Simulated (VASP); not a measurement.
# NbTe7 (P-6m2) in VASP: a series of runs

The runs below take NbTe7 through single point, with PBE.

Program: VASP 6.6.1. These are calculated values, not measurements. Logs are shortened: lines on timing, memory, paths and dates and some standing lists are left out, and cuts for length are marked.

### Step 1. The cell of the first run

Symmetry: P-6m2, No. 187, hexagonal system. The conventional cell has a = 8.533 Å, b = 8.533 Å, c = 4.014 Å, α = 90.00°, β = 90.00°, γ = 120.00°. Nb (site symmetry -6m2) has 6 Te at 2.88 Å within 3.8 Å. Within 4.1 Å of Te (site symmetry mm2) lie 10 Te at 3.04 to 4.01 Å. Te (site symmetry mm2) has 2 Nb at 2.88 Å and 6 Te at 3.41 to 3.59 Å within 3.8 Å. Within 4.1 Å of Te (site symmetry -6m2) lie 8 Te at 3.04 to 4.01 Å.

The cell was generated, and may not be a known phase.

### Step 2. Single point, PBE

The input, INCAR:

```
SYSTEM = NbTe7
  PREC = Accurate
  ENCUT = 500
  EDIFF = 1E-6
  ISMEAR = 0
  SIGMA = 0.2
  LREAL = .False.
  LASPH = .True.
  NELM = 120
  ALGO = Normal
  ISIF = 2
  LWAVE = .False.
  LCHARG = .False.
  GGA = PE
  NBANDS = 38
  GGA_COMPAT = .False.
```

The input, KPOINTS:

```
regular mesh
0
Gamma
  3 3 3
  0 0 0
```

The input, POSCAR:

```
NbTe7
1.0
    8.5331991553     -0.0000000032      0.0000000000
   -4.2665995749      7.3899672457      0.0000000000
    0.0000000000      0.0000000000      4.0139994905
Nb Te
1 7
Direct
    0.0000000000      0.0000000000      0.5000000000
    0.5118509493      0.0237018986      0.5000000000
    0.9762981014      0.4881490507      0.5000000000
    0.5118509493      0.4881490507      0.5000000000
    0.1401114745      0.8598885255      0.0000000000
    0.7197770510      0.8598885255      0.0000000000
    0.1401114745      0.2802229490      0.0000000000
    0.6666666667      0.3333333333      0.0000000000
```

Potentials or basis: VASP PAW PBE potentials, release 64 (Nb_sv, Te).

Launch:

```bash
> cat potpaw_PBE.64/Nb_sv/POTCAR potpaw_PBE.64/Te/POTCAR > POTCAR
> mpirun -np 1 vasp_std > vasp.out
```

OUTCAR:

```text
SYSTEM = NbTe7
   PREC = Accurate
   ENCUT = 500
   EDIFF = 1E-6
   ISMEAR = 0
   LREAL = .False.
   LASPH = .True.
   NELM = 120
   ISIF = 2
   GGA = PE

 ion  position               nearest neighbor table
   1  0.000  0.000  0.500-   6 2.88   6 2.88   5 2.88   5 2.88   7 2.88   7 2.88
   2  0.512  0.024  0.500-   8 3.04   8 3.04   5 3.41   5 3.41   6 3.41   6 3.41
   3  0.976  0.488  0.500-   8 3.04   8 3.04   7 3.41   7 3.41   5 3.41   5 3.41
   4  0.512  0.488  0.500-   8 3.04   8 3.04   7 3.41   7 3.41   6 3.41   6 3.41
   5  0.140  0.860  0.000-   1 2.88   1 2.88   2 3.41   2 3.41   3 3.41   3 3.41   6 3.59   7 3.59

   6  0.720  0.860  0.000-   1 2.88   1 2.88   2 3.41   2 3.41   4 3.41   4 3.41   5 3.59   7 3.59

   7  0.140  0.280  0.000-   1 2.88   1 2.88   4 3.41   4 3.41   3 3.41   3 3.41   6 3.59   5 3.59

   8  0.667  0.333  0.000-   3 3.04   3 3.04   2 3.04   2 3.04   4 3.04   4 3.04

  LATTYP: Found a hexagonal cell.
 ALAT       =     8.5331991553
 C/A-ratio  =     0.4703979618

  Lattice vectors:

 A1 = (   8.5331991553,  -0.0000000032,   0.0000000000)
 A2 = (  -4.2665995749,   7.3899672457,   0.0000000000)
 A3 = (   0.0000000000,   0.0000000000,   4.0139994905)

Analysis of symmetry for initial positions (statically):
=====================================================================
 Subroutine PRICEL returns:
 Original cell was already a primitive cell.

 Routine SETGRP: Setting up the symmetry group for a
 hexagonal supercell.

 Subroutine GETGRP returns: Found 12 space group operations
 (whereof 12 operations were pure point group operations)
 out of a pool of 24 trial point group operations.

The static configuration has the point symmetry D_3h.

Analysis of symmetry for dynamics (positions and initial velocities):
=====================================================================
 Subroutine PRICEL returns:
 Original cell was already a primitive cell.

 Routine SETGRP: Setting up the symmetry group for a
 hexagonal supercell.

 Subroutine GETGRP returns: Found 12 space group operations
 (whereof 12 operations were pure point group operations)
 out of a pool of 24 trial point group operations.

The dynamic configuration has the point symmetry D_3h.

 Subroutine INISYM returns: Found 12 space group operations
 (whereof 12 operations are pure point group operations),
 and found     1 'primitive' translations

----------------------------------------------------------------------------------------

                                     Primitive cell

  volume of cell :     253.1231

  direct lattice vectors                    reciprocal lattice vectors
     8.533199155 -0.000000003  0.000000000     0.117189343  0.067659299  0.000000000
    -4.266599575  7.389967246  0.000000000     0.000000000  0.135318597  0.000000000
     0.000000000  0.000000000  4.013999490     0.000000000  0.000000000  0.249128083

  length of vectors
     8.533199155  8.533199155  4.013999490     0.135318597  0.135318597  0.249128083

  position of ions in fractional coordinates (direct lattice)
     0.000000000  0.000000000  0.500000000
     0.511850949  0.023701899  0.500000000
     0.976298101  0.488149051  0.500000000
     0.511850949  0.488149051  0.500000000
     0.140111475  0.859888525  0.000000000
     0.719777051  0.859888525  0.000000000
     0.140111475  0.280222949  0.000000000
     0.666666667  0.333333333  0.000000000

  ion indices of the primitive-cell ions
   primitive index   ion index
                 1           1
                 2           2
                 3           3
                 4           4
                 5           5
                 6           6
                 7           7
                 8           8

----------------------------------------------------------------------------------------

 KPOINTS: regular mesh

Automatic generation of k-mesh.
 Grid dimensions read from file:
 generate k-points for:    3    3    3

 Generating k-lattice:

  Cartesian coordinates                     Fractional coordinates (reciprocal lattice)
     0.039063114  0.022553100  0.000000000     0.333333333  0.000000000  0.000000000
     0.000000000  0.045106199  0.000000000    -0.000000000  0.333333333  0.000000000
     0.000000000  0.000000000  0.083042694     0.000000000  0.000000000  0.333333333

  Length of vectors
     0.045106199  0.045106199  0.083042694

  Shift w.r.t. Gamma in fractional coordinates (k-lattice)
     0.000000000  0.000000000  0.000000000

 Subroutine IBZKPT returns following result:
 ===========================================

 Found      6 irreducible k-points:

 Following reciprocal coordinates:
            Coordinates               Weight
  0.000000  0.000000  0.000000      1.000000
  0.333333  0.000000  0.000000      6.000000
  0.333333  0.333333  0.000000      2.000000
  0.000000  0.000000  0.333333      2.000000
  0.333333  0.000000  0.333333     12.000000
  0.333333  0.333333  0.333333      4.000000
   k-points           NKPTS =      6   k-points in BZ     NKDIM =      6   number of bands    NBANDS=     38
   number of dos      NEDOS =    301   number of ions     NIONS =      8
   total plane-waves  NPLWV = 122880
   dimension x,y,z NGX =    64 NGY =   64 NGZ =   30
   dimension x,y,z NGXF=   128 NGYF=  128 NGZF=   60
   ions per type =               1   7
   NGX,Y,Z   is equivalent  to a cutoff of  12.47, 12.47, 12.42 a.u.
   NGXF,Y,Z  is equivalent  to a cutoff of  24.94, 24.94, 24.85 a.u.
 SYSTEM =  NbTe7
   PREC   = accura    normal or accurate (medium, high low for compatibility)
   ISTART =      0    job   : 0-new  1-cont  2-samecut
   ICHARG =      2    charge: 1-file 2-atom 10-const
   ISPIN  =      1    spin polarized calculation?
   LNONCOLLINEAR =      F non collinear calculations
   LSORBIT =      F    spin-orbit coupling
   LASPH  =      T    aspherical Exc in radial PAW
   ENCUT  =  500.0 eV  36.75 Ry    6.06 a.u.  15.56 15.56  7.32*2*pi/ulx,y,z
   NELM   =    120;   NELMIN=  2; NELMDL= -5     # of ELM steps
   EDIFF  = 0.1E-05   stopping-criterion for ELM
   LREAL  =      F    real-space projection
   EDIFFG = 0.1E-04   stopping-criterion for IOM
   NSW    =      0    number of steps for IOM
   IBRION =     -1    ionic relax: 0-MD 1-quasi-New 2-CG
   NFREE  =      0    steps in history (QN), initial steepest desc. (CG)
   ISIF   =      2    stress and relaxation
   ISYM   =      2    0-nonsym 1-usesym 2-fastsym
   POTIM  = 0.5000    time-step for ionic-motion
   TEBEG  =    0.0;   TEEND  =   0.0 temperature during run
   PSTRESS=    0.0 pullay stress
   NELECT =      55.0000    total number of electrons
   NUPDOWN=      -1.0000    fix difference up-down
   EMIN   =  10.00;   EMAX   =-10.00  energy-range for DOS
   EFERMI =   0.00;   METHOD = LEGACY
   ISMEAR =     0;   SIGMA  =   0.20  broadening in eV -4-tet -1-fermi 0-gaus
   EFERMI_NEDOS =   21; number of points for ismear=-14 and -15
   IALGO  =     38    algorithm
   IMIX   =      4    mixing-type and parameters
     AMIX     =   0.40;   BMIX     =  1.00
     AMIX_MAG =   1.60;   BMIX_MAG =  1.00
  volume/ion in A,a.u.               =      31.64       213.52
  Fermi-wavevector in a.u.,A,eV,Ry     =   0.984204  1.859876 13.179388  0.968658
  Thomas-Fermi vector in A             =   2.115419
   LORBIT       =      0    0 simple, 1 ext, 2 COOP (PROOUT), +10 PAW based schemes
   GGA     = PE    functional components
   LHFCALC =     F    Hartree Fock is set to
   AEXX    =    0.0000 exact exchange contribution
   IVDW    =     0    specifies the selected vdW correction
   LEPSILON=     F    determine dielectric tensor
   LRPA    =     F    only Hartree local field effects (RPA)
 non-spin polarized calculation
 Gauss-broadening in eV      SIGMA  =   0.20
  energy-cutoff  :      500.00
  volume of cell :      253.12
 maximum number of plane-waves:      6445
 NGX is ok and might be reduce to    64
   NGX = 31   NGY = 31   NGZ = 15

 number of electron      55.0000003 magnetization

 Free energy of the ion-electron system (eV)
  ---------------------------------------------------
  ext. energy  EPLUGINS =         0.00000000
  ---------------------------------------------------
  free energy    TOTEN  =       -30.68763354 eV

  energy without entropy =      -30.48782944  energy(sigma->0) =      -30.58773149

 E-fermi :   6.3906     XC(G=0):  -9.3861

 val. band max:        6.3656632260   @ k =   0.3333   0.3333   0.3333
 cond. band min:       6.4133882404   @ k =   0.3333   0.3333   0.0000
 fundamental gap:      0.0477250143
 Fermi energy:         6.3906382156

 k-point     1 :       0.0000    0.0000    0.0000
  band No.  band energies     occupation
      1     -49.0716      2.00000
      2     -25.1555      2.00000
      3     -25.1040      2.00000
      4     -25.1040      2.00000
      5      -7.2371      2.00000
      6      -5.4860      2.00000
[... 30 lines left out ...]
     37       8.8327      0.00000
     38       9.2330      0.00000

 k-point     2 :       0.3333    0.0000    0.0000
  band No.  band energies     occupation
      1     -49.0716      2.00000
      2     -25.1555      2.00000
      3     -25.1040      2.00000
      4     -25.1040      2.00000
      5      -7.1522      2.00000
      6      -5.7836      2.00000
[... 30 lines left out ...]
     37       9.2030      0.00000
     38       9.9240      0.00000

 k-point     3 :       0.3333    0.3333    0.0000
  band No.  band energies     occupation
      1     -49.0716      2.00000
      2     -25.1555      2.00000
      3     -25.1040      2.00000
      4     -25.1040      2.00000
      5      -7.1022      2.00000
      6      -5.7620      2.00000
[... 30 lines left out ...]
     37       9.1956      0.00000
     38      10.6173      0.00000

 k-point     4 :       0.0000    0.0000    0.3333
  band No.  band energies     occupation
      1     -49.0704      2.00000
      2     -25.1876      2.00000
      3     -25.0992      2.00000
      4     -25.0992      2.00000
      5      -6.3420      2.00000
      6      -4.9600      2.00000
[... 30 lines left out ...]
     37       9.0869      0.00000
     38      10.9232      0.00000

 k-point     5 :       0.3333    0.0000    0.3333
  band No.  band energies     occupation
      1     -49.0704      2.00000
      2     -25.1876      2.00000
      3     -25.0992      2.00000
      4     -25.0992      2.00000
      5      -6.2687      2.00000
      6      -5.1267      2.00000
[... 30 lines left out ...]
     37       9.3685      0.00000
     38      10.8817      0.00000

 k-point     6 :       0.3333    0.3333    0.3333
  band No.  band energies     occupation
      1     -49.0704      2.00000
      2     -25.1877      2.00000
      3     -25.0992      2.00000
      4     -25.0992      2.00000
      5      -6.2260      2.00000
      6      -5.1251      2.00000
[... 30 lines left out ...]
     37       9.5542      0.00000
     38      10.4287      0.00000

------------------------ aborting loop because EDIFF is reached ----------------------------------------

  FORCE on cell =-STRESS in cart. coord.  units (eV):
  Direction    XX          YY          ZZ          XY          YZ          ZX
  --------------------------------------------------------------------------------------
  -------------------------------------------------------------------------------------
  Total        0.1440678      0.1440678     -0.0696282     -0.0000000      0.0000000      0.0000000
  in kB        0.9118972      0.9118972     -0.4407211     -0.0000000      0.0000000      0.0000000
  external PRESSURE =       0.4610245 kB  Pullay stress =       0.0000000 kB

 VOLUME and BASIS-vectors are now :
 -----------------------------------------------------------------------------
  energy-cutoff  :      500.00
  volume of cell :      253.12
      direct lattice vectors                 reciprocal lattice vectors
     8.533199155 -0.000000003  0.000000000     0.117189343  0.067659299  0.000000000
    -4.266599575  7.389967246  0.000000000     0.000000000  0.135318597  0.000000000
     0.000000000  0.000000000  4.013999490     0.000000000  0.000000000  0.249128083

 POSITION                                       TOTAL-FORCE (eV/Angst)
 -----------------------------------------------------------------------------------
      0.00000      0.00000      2.00700        -0.000000      0.000000     -0.000000
      4.26660      0.17516      2.00700        -0.000000     -0.004036      0.000000
      6.24821      3.60741      2.00700         0.003496      0.002018      0.000000
      2.28499      3.60741      2.00700        -0.003496      0.002018      0.000000
     -2.47320      6.35455      0.00000        -0.008379      0.004838     -0.000000
      2.47320      6.35455      0.00000         0.008379      0.004838     -0.000000
      0.00000      2.07084      0.00000        -0.000000     -0.009675      0.000000
      4.26660      2.46332      0.00000        -0.000000      0.000000     -0.000000
 -----------------------------------------------------------------------------------
    total drift:                                0.000000     -0.000000      0.000000

  FREE ENERGIE OF THE ION-ELECTRON SYSTEM (eV)
  ---------------------------------------------------
  free  energy   TOTEN  =       -30.6876335378 eV

  energy  without entropy=      -30.4878294410  energy(sigma->0) =      -30.58773149
```

Wall time 86 s (1 thread of Intel Xeon (Emerald Rapids), shared host); peak memory 0.35 GiB.

What came out:

```
Free energy            : -30.6876 eV
Pressure               : 0.0 GPa
Largest force          : 0.010 eV/Å
Band gap on the k mesh : zero (an odd number of electrons rules out a gap without spin polarisation)
```

Forces on the atoms (eV/Å):
```
Nb   0.000  0.000  0.000
Te   0.000 -0.004  0.000
Te   0.003  0.002  0.000
Te  -0.003  0.002  0.000
Te  -0.008  0.005  0.000
Te   0.008  0.005  0.000
Te   0.000 -0.010  0.000
Te   0.000  0.000  0.000
```

Stress tensor (GPa, compression positive):
```
 0.09  0.00  0.00
 0.00  0.09  0.00
 0.00  0.00 -0.04
```

Levels at points of the mesh, in eV from the Fermi level:
| k point | band 25 | band 26 | band 27 | band 28 | band 29 | band 30 |
| --- | --- | --- | --- | --- | --- | --- |
| (0.00, 0.00, 0.00) | -0.70 | -0.70 | -0.29 | -0.29 | 0.04 | 1.37 |

Caveat: the k points lie up to 0.52 Å⁻¹ apart, too coarse for converged energies and pressures of a metal; spin-orbit coupling is left out, which moves the levels of the heavy elements; an odd number of electrons without spin polarisation forces a metal; a magnetic or distorted state may lie lower.

[end of part 1 of 2]

The gap in the log of VASP goes by the Fermi energy; the results here count the filled bands.